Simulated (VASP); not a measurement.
# Na: elastic constants with r2SCAN

Na:

```
CELL_PARAMETERS angstrom
-1.91069 1.91069 1.91069
1.91069 -1.91069 1.91069
1.91069 1.91069 -1.91069
ATOMIC_POSITIONS crystal
Na 0.00000 0.00000 0.00000
```

```json
{
  "Program": "VASP 6.6.1",
  "Task": "elastic constants",
  "Functional": "r2SCAN",
  "Potentials or basis": "VASP PAW PBE potentials, release 64 (Na_pv)",
  "Cutoff": "550 eV",
  "k mesh": "18 × 18 × 18",
  "Occupations": "fermi-dirac, width 0.1 eV",
  "Spin": "no spin polarisation",
  "Dipole correction": "no",
  "Ions in elastic constants": "relaxed",
  "Further INCAR settings": "ALGO = Normal; EDIFF = 1e-08; IBRION = 6; POTIM = 0.015; NSW = 1; ISIF = 3"
}
```

- Elastic constants C11, C12, C44: 25, 22, 13 GPa
- Voigt bulk modulus: 23 GPa

Elastic tensor in Voigt notation (GPa, in the Cartesian axes of the cell as first typed):
```
25 22 22  0  0  0
22 25 22  0  0  0
22 22 25  0  0  0
 0  0  0 13  0  0
 0  0  0  0 13  0
 0  0  0  0  0 13
```

Clamped-ion elastic tensor (GPa):
```
25 22 22  0  0  0
22 25 22  0  0  0
22 22 25  0  0  0
 0  0  0 13  0  0
 0  0  0  0 13  0
 0  0  0  0  0 13
```

Run time: 35 min on 4 MPI ranks on AMD EPYC 9R45 96-Core Processor (Zen 5) (shared host), peak memory 0.57 GiB a rank.

On the elastic constants: the cell is under a pressure of 4.0 GPa, the mean of the first three numbers on the first "in kB" line of OUTCAR. By convention, VASP's IBRION = 6 tables give the curvature of the energy in logarithmic strain, while the moduli and stability follow from the slopes of stress against strain. In a stressed cell the two differ by the pressure in the nine constants of the upper-left block (C11, C12, …, C33). So 4.0 GPa was added to those nine, and the others, such as C44, are unchanged. That makes C11 25 GPa in place of 21, and the Voigt bulk modulus 23 GPa in place of 19.

Caveat: the cell is under stress, which shifts elastic constants; the PAW data sets were made with another functional, which shifts forces and pressure a little.
